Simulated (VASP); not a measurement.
# Li (Im-3m) in VASP: notebook

The runs below take Li through single point, relaxation of volume and atoms at fixed shape, with PBE.

All numbers are computed with VASP 6.6.1; they aren't measurements. Logs are shortened: lines on timing, memory, paths and dates and some standing lists are left out, and cuts for length are marked.

### Step 1. The cell of the first run

It takes space group Im-3m (No. 229, cubic). The conventional cell has a = 3.431 Å, b = 3.431 Å, c = 3.431 Å, α = 90.00°, β = 90.00°, γ = 90.00°. Within 3.9 Å of Li (site symmetry m-3m) lie 14 Li at 2.97 to 3.43 Å.

### Step 2. Single point, PBE

INCAR reads:

```
SYSTEM = Li
  ALGO = Normal
  EDIFF = 1E-6
  ENCUT = 750
  GGA = PE
  GGA_COMPAT = .FALSE.
  ISIF = 2
  ISMEAR = 1
  LASPH = .TRUE.
  LCHARG = .FALSE.
  LREAL = .FALSE.
  LWAVE = .FALSE.
  NBANDS = 8
  NELM = 120
  PREC = Accurate
  SIGMA = 0.1
```

KPOINTS reads:

```
k-points
0
G
  19 19 19
  0 0 0
```

POSCAR reads:

```
Li
1.0
   -1.7157352482      1.7157352482      1.7157352482
    1.7157352482     -1.7157352482      1.7157352482
    1.7157352482      1.7157352482     -1.7157352482
Li
1
Direct
    0.0000000000      0.0000000000      0.0000000000
```

Potentials or basis: VASP PAW PBE potentials, release 64 (Li_sv).

The run is started by

```console
$ cat potpaw_PBE.64/Li_sv/POTCAR > POTCAR
$ mpirun -np 1 vasp_std > vasp.out
```

OUTCAR:

```text
SYSTEM = Li
   EDIFF = 1E-6
   ENCUT = 750
   GGA = PE
   ISIF = 2
   ISMEAR = 1
   LASPH = .TRUE.
   LREAL = .FALSE.
   NELM = 120
   PREC = Accurate

 ion  position               nearest neighbor table
   1  0.000  0.000  0.000-

  LATTYP: Found a body centered cubic cell.
 ALAT       =     3.4314704964

  Lattice vectors:

 A1 = (  -1.7157352482,   1.7157352482,   1.7157352482)
 A2 = (   1.7157352482,  -1.7157352482,   1.7157352482)
 A3 = (   1.7157352482,   1.7157352482,  -1.7157352482)

Analysis of symmetry for initial positions (statically):
=====================================================================
 Subroutine PRICEL returns:
 Original cell was already a primitive cell.

 Routine SETGRP: Setting up the symmetry group for a
 body centered cubic supercell.

 Subroutine GETGRP returns: Found 48 space group operations
 (whereof 48 operations were pure point group operations)
 out of a pool of 48 trial point group operations.

The static configuration has the point symmetry O_h .

Analysis of symmetry for dynamics (positions and initial velocities):
=====================================================================
 Subroutine PRICEL returns:
 Original cell was already a primitive cell.

 Routine SETGRP: Setting up the symmetry group for a
 body centered cubic supercell.

 Subroutine GETGRP returns: Found 48 space group operations
 (whereof 48 operations were pure point group operations)
 out of a pool of 48 trial point group operations.

The dynamic configuration has the point symmetry O_h .

 Subroutine INISYM returns: Found 48 space group operations
 (whereof 48 operations are pure point group operations),
 and found     1 'primitive' translations

----------------------------------------------------------------------------------------

                                     Primitive cell

  volume of cell :      20.2028

  direct lattice vectors                    reciprocal lattice vectors
    -1.715735248  1.715735248  1.715735248     0.000000000  0.291420253  0.291420253
     1.715735248 -1.715735248  1.715735248     0.291420253  0.000000000  0.291420253
     1.715735248  1.715735248 -1.715735248     0.291420253  0.291420253  0.000000000

  length of vectors
     2.971740622  2.971740622  2.971740622     0.412130474  0.412130474  0.412130474

  position of ions in fractional coordinates (direct lattice)
     0.000000000  0.000000000  0.000000000

  ion indices of the primitive-cell ions
   primitive index   ion index
                 1           1

----------------------------------------------------------------------------------------

 KPOINTS: k-points

Automatic generation of k-mesh.
 Grid dimensions read from file:
 generate k-points for:   19   19   19

 Generating k-lattice:

  Cartesian coordinates                     Fractional coordinates (reciprocal lattice)
     0.000000000  0.015337908  0.015337908     0.052631579  0.000000000  0.000000000
     0.015337908  0.000000000  0.015337908     0.000000000  0.052631579  0.000000000
     0.015337908  0.015337908  0.000000000     0.000000000  0.000000000  0.052631579

  Length of vectors
     0.021691078  0.021691078  0.021691078

  Shift w.r.t. Gamma in fractional coordinates (k-lattice)
     0.000000000  0.000000000  0.000000000

 Subroutine IBZKPT returns following result:
 ===========================================

 Found    220 irreducible k-points:

 Following reciprocal coordinates:
            Coordinates               Weight
  0.000000  0.000000  0.000000      1.000000
  0.052632  0.000000  0.000000     12.000000
  0.105263  0.000000  0.000000     12.000000
  0.157895  0.000000  0.000000     12.000000
  0.210526  0.000000  0.000000     12.000000
  0.263158  0.000000  0.000000     12.000000
[... 16 lines left out ...]
  0.263158  0.105263 -0.000000     48.000000
  0.315789  0.105263  0.000000     48.000000
 [... further k-points ...]
   k-points           NKPTS =    220   k-points in BZ     NKDIM =    220   number of bands    NBANDS=      8
   number of dos      NEDOS =    301   number of ions     NIONS =      1
   total plane-waves  NPLWV =  21952
   dimension x,y,z NGX =    28 NGY =   28 NGZ =   28
   dimension x,y,z NGXF=    56 NGYF=   56 NGZF=   56
   ions per type =               1
   NGX,Y,Z   is equivalent  to a cutoff of  15.66, 15.66, 15.66 a.u.
   NGXF,Y,Z  is equivalent  to a cutoff of  31.33, 31.33, 31.33 a.u.
 SYSTEM =  Li
   PREC   = accura    normal or accurate (medium, high low for compatibility)
   ISTART =      0    job   : 0-new  1-cont  2-samecut
   ICHARG =      2    charge: 1-file 2-atom 10-const
   ISPIN  =      1    spin polarized calculation?
   LNONCOLLINEAR =      F non collinear calculations
   LSORBIT =      F    spin-orbit coupling
   LASPH  =      T    aspherical Exc in radial PAW
   ENCUT  =  750.0 eV  55.12 Ry    7.42 a.u.   6.64  6.64  6.64*2*pi/ulx,y,z
   NELM   =    120;   NELMIN=  2; NELMDL= -5     # of ELM steps
   EDIFF  = 0.1E-05   stopping-criterion for ELM
   LREAL  =      F    real-space projection
   EDIFFG = 0.1E-04   stopping-criterion for IOM
   NSW    =      0    number of steps for IOM
   IBRION =     -1    ionic relax: 0-MD 1-quasi-New 2-CG
   NFREE  =      0    steps in history (QN), initial steepest desc. (CG)
   ISIF   =      2    stress and relaxation
   ISYM   =      2    0-nonsym 1-usesym 2-fastsym
   POTIM  = 0.5000    time-step for ionic-motion
   TEBEG  =    0.0;   TEEND  =   0.0 temperature during run
   PSTRESS=    0.0 pullay stress
   NELECT =       3.0000    total number of electrons
   NUPDOWN=      -1.0000    fix difference up-down
   EMIN   =  10.00;   EMAX   =-10.00  energy-range for DOS
   EFERMI =   0.00;   METHOD = LEGACY
   ISMEAR =     1;   SIGMA  =   0.10  broadening in eV -4-tet -1-fermi 0-gaus
   EFERMI_NEDOS =   21; number of points for ismear=-14 and -15
   IALGO  =     38    algorithm
   IMIX   =      4    mixing-type and parameters
     AMIX     =   0.40;   BMIX     =  1.00
     AMIX_MAG =   1.60;   BMIX_MAG =  1.00
  volume/ion in A,a.u.               =      20.20       136.33
  Fermi-wavevector in a.u.,A,eV,Ry     =   0.866919  1.638239 10.225429  0.751548
  Thomas-Fermi vector in A             =   1.985377
   LORBIT       =      0    0 simple, 1 ext, 2 COOP (PROOUT), +10 PAW based schemes
   GGA     = PE    functional components
   LHFCALC =     F    Hartree Fock is set to
   AEXX    =    0.0000 exact exchange contribution
   IVDW    =     0    specifies the selected vdW correction
   LEPSILON=     F    determine dielectric tensor
   LRPA    =     F    only Hartree local field effects (RPA)
 non-spin polarized calculation
 Methfessel and Paxton  Order N= 1 SIGMA  =   0.10
  energy-cutoff  :      750.00
  volume of cell :       20.20
 maximum number of plane-waves:       959
   NGX = 13   NGY = 13   NGZ = 13

 number of electron       3.0000004 magnetization

 Free energy of the ion-electron system (eV)
  ---------------------------------------------------
  ext. energy  EPLUGINS =         0.00000000
  ---------------------------------------------------
  free energy    TOTEN  =        -1.90399565 eV

  energy without entropy =       -1.90367347  energy(sigma->0) =       -1.90388826

 E-fermi :   0.6449     XC(G=0):  -7.0524

 val. band max:        0.6334371977   @ k =  -0.3684   0.4737   0.0526
 cond. band min:       0.6588153080   @ k =   0.2632   0.1579   0.1053
 fundamental gap:      0.0253781102
 Fermi energy:         0.6448810065

 k-point     1 :       0.0000    0.0000    0.0000
  band No.  band energies     occupation
      1     -45.8813      2.00000
      2      -2.9425      2.00000
      3      15.2744      0.00000
      4      15.2744      0.00000
      5      15.2744      0.00000
      6      20.0514      0.00000
      7      20.0514      0.00000
      8      20.0514      0.00000

 k-point     2 :       0.0526    0.0000    0.0000
  band No.  band energies     occupation
      1     -45.8808      2.00000
      2      -2.8897      2.00000
      3      14.9183      0.00000
      4      14.9975      0.00000
      5      15.1817      0.00000
      6      19.1239      0.00000
      7      19.2797      0.00000
      8      20.3937      0.00000

 k-point     3 :       0.1053    0.0000    0.0000
  band No.  band energies     occupation
      1     -45.8793      2.00000
      2      -2.7317      2.00000
      3      13.8457      0.00000
      4      14.3621      0.00000
      5      14.9133      0.00000
      6      18.0954      0.00000
      7      18.2191      0.00000
      8      19.9641      0.00000

 k-point     4 :       0.1579    0.0000    0.0000
  band No.  band energies     occupation
      1     -45.8769      2.00000
      2      -2.4683      2.00000
      3      12.2942      0.00000
      4      13.6306      0.00000
      5      14.5103      0.00000
      6      17.2536      0.00000
      7      17.6000      0.00000
      8      19.8659      0.00000

 k-point     5 :       0.2105    0.0000    0.0000
  band No.  band energies     occupation
      1     -45.8739      2.00000
      2      -2.0999      2.00000
      3      10.6004      0.00000
      4      12.9314      0.00000
      5      14.0432      0.00000
      6      16.4170      0.00000
      7      17.4073      0.00000
      8      20.0546      0.00000
[... 177 lines left out ...]
 k-point    22 :       0.2105    0.1053    0.0000
  band No.  band energies     occupation
      1     -45.8697      2.00000
      2      -1.4673      2.00000
      3       8.9833      0.00000
      4      11.1443      0.00000
      5      12.7444      0.00000
      6      17.2066      0.00000
      7      17.5790      0.00000
      8      20.6055      0.00000

 k-point    23 :       0.2632    0.1053   -0.0000
  band No.  band energies     occupation
      1     -45.8667      2.00000
      2      -0.8948      2.00000
      3       7.4388      0.00000
      4      10.6613      0.00000
      5      12.2958      0.00000
      6      16.8953      0.00000
      7      17.7157      0.00000
      8      21.1163      0.00000

 k-point    24 :       0.3158    0.1053    0.0000
  band No.  band energies     occupation
      1     -45.8642      2.00000
      2      -0.2395      2.00000
      3       6.0368      0.00000
      4      10.2941      0.00000
      5      11.9466      0.00000
      6      16.6111      0.00000
      7      17.9238      0.00000
      8      21.7287      0.00000

 [... further k-points ...]

------------------------ aborting loop because EDIFF is reached ----------------------------------------

  FORCE on cell =-STRESS in cart. coord.  units (eV):
  Direction    XX          YY          ZZ          XY          YZ          ZX
  --------------------------------------------------------------------------------------
  -------------------------------------------------------------------------------------
  Total       -0.0093335     -0.0093335     -0.0093335     -0.0000000      0.0000000     -0.0000000
  in kB       -0.7401931     -0.7401931     -0.7401931     -0.0000000      0.0000000     -0.0000000
  external PRESSURE =      -0.7401931 kB  Pullay stress =       0.0000000 kB

 VOLUME and BASIS-vectors are now :
 -----------------------------------------------------------------------------
  energy-cutoff  :      750.00
  volume of cell :       20.20
      direct lattice vectors                 reciprocal lattice vectors
    -1.715735248  1.715735248  1.715735248     0.000000000  0.291420253  0.291420253
     1.715735248 -1.715735248  1.715735248     0.291420253  0.000000000  0.291420253
     1.715735248  1.715735248 -1.715735248     0.291420253  0.291420253  0.000000000

 POSITION                                       TOTAL-FORCE (eV/Angst)
 -----------------------------------------------------------------------------------
      0.00000      0.00000      0.00000        -0.000000     -0.000000      0.000000
 -----------------------------------------------------------------------------------
    total drift:                               -0.000000     -0.000000     -0.000000

  FREE ENERGIE OF THE ION-ELECTRON SYSTEM (eV)
  ---------------------------------------------------
  free  energy   TOTEN  =        -1.9039956518 eV

  energy  without entropy=       -1.9036734723  energy(sigma->0) =       -1.90388826
```

Run time: 32 s. Hardware: 1 thread of Intel Xeon 8259CL, shared host; peak memory 0.18 GiB.

What came out:

```
Free energy            : -1.9040 eV
Pressure               : -0.1 GPa
Band gap on the k mesh : zero (an odd number of electrons rules out a gap without spin polarisation)
```

### Step 3. Relaxation of volume and atoms at fixed shape, PBE

This run uses another cell than the first one, of 21.62 Å³/atom.

INCAR reads:

```
SYSTEM = Li
PREC = Accurate ; ENCUT = 750
EDIFF = 1E-7 ; ISMEAR = 1
SIGMA = 0.1 ; LREAL = .False.
LASPH = .True. ; NELM = 120
ALGO = Normal ; ISIF = 8
LWAVE = .False. ; LCHARG = .False.
GGA = PE ; IBRION = 2
NSW = 80 ; EDIFFG = -0.01
GGA_COMPAT = .False. ; NELMIN = 4
```

KPOINTS reads:

```
Automatic mesh
0
Gamma
  19 19 19
  0 0 0
```

POSCAR reads:

```
Li
1.0
   -1.7550000000      1.7550000000      1.7550000000
    1.7550000000     -1.7550000000      1.7550000000
    1.7550000000      1.7550000000     -1.7550000000
Li
1
Direct
    0.0000000000      0.0000000000      0.0000000000
```

Potentials or basis: VASP PAW PBE potentials, release 64 (Li_sv).

The run is started by

```console
$ cat potpaw_PBE.64/Li_sv/POTCAR > POTCAR
$ mpirun -np 1 vasp_std > vasp.out
```

It took 57 s on 1 thread of Intel Xeon 8259CL, shared host; peak memory 0.17 GiB.

It converged, with:

```
Free energy                           : -1.9049 eV
Relaxed volume                        : 20.15 Å³/atom
Relaxed cell                          : a = 2.969 Å, b = 2.969 Å, c = 2.969 Å, α = 109.47°, β = 109.47°, γ = 109.47°
Space group after relaxing (to 0.1 Å) : Im-3m (No. 229)
Energy gained by relaxing             : 4.5 meV/atom
Ionic steps                           : 4
Pressure after relaxing               : 0.0 GPa
Band gap on the k mesh                : zero (an odd number of electrons rules out a gap without spin polarisation)
```

The path:
| step | energy change (eV) | largest force (eV/Å) | pressure (GPa) | volume (Å³) |
| --- | --- | --- | --- | --- |
| 1 | 0.0000 | 0.0000 | -0.92 | 21.62 |
| 2 | -0.0020 | 0.0000 | -0.71 | 21.23 |
| 3 | -0.0044 | 0.0000 | -0.09 | 20.28 |
| 4 | -0.0045 | 0.0000 | 0.00 | 20.15 |

Final structure:
```yaml
crystal:
  lattice:
    - [-1.71420, 1.71420, 1.71420]
    - [1.71420, -1.71420, 1.71420]
    - [1.71420, 1.71420, -1.71420]
  atoms:
    - { symbol: Li, position: [0.00000, 0.00000, 0.00000] }
```

Levels at points of the mesh, in eV from the Fermi level:
```tsv
k point	band 1	band 2	band 3	band 4	band 5
(0.00, 0.00, 0.00)	-46.52	-3.59	14.66	14.66	14.66
```

The gap in the log of VASP goes by the Fermi energy; the results here count the filled bands.